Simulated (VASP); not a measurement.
A run of VASP 6.6.1 is set up as follows.

File INCAR:

```
SYSTEM = MgI2
PREC = Accurate
ENCUT = 520
EDIFF = 1E-7
ISMEAR = 0
SIGMA = 0.01
LREAL = .False.
LASPH = .True.
NELM = 100
ALGO = Normal
ISIF = 2
LWAVE = .False.
LCHARG = .False.
LDIPOL = .True.
IDIPOL = 3
DIPOL = 0.5 0.5 0.296
GGA = PE
NBANDS = 15
```

KPOINTS

```
Automatic mesh
0
Gamma
  12 12 1
  0 0 0
```

The input POSCAR:

```
MgI2
1.0
    4.1888061969      0.0000000000      0.0000000000
   -2.0944030984      3.6276125780      0.0000000000
    0.0000000000      0.0000000000     30.4147164568
Mg I
1 2
Direct
    0.0000000000      0.0000000000      0.2959093836
    0.3333333333      0.6666666667      0.3506551442
    0.6666666667      0.3333333333      0.2411636230
```

Potentials or basis: VASP PAW PBE potentials, release 64 (Mg, I).

Run with:

```bash
$ cat potpaw_PBE.64/Mg/POTCAR potpaw_PBE.64/I/POTCAR > POTCAR
$ mpirun -np 1 vasp_std > vasp.out
```

(1) Predict the largest force.

(2) Predict the band gap on the k mesh.

## Answers

(1) 0.059 eV/Å.

(2) 3.66 eV, indirect (least direct gap 4.02 eV).

Caveat: spin-orbit coupling is left out, which moves the levels of the heavy elements.

Time and hardware: the PBE single point behind this (3 atoms in its input) needed 2.5 min (wall time) on one MPI rank of AMD EPYC 7R13 (Zen 3). The host was shared, so the time is rough.
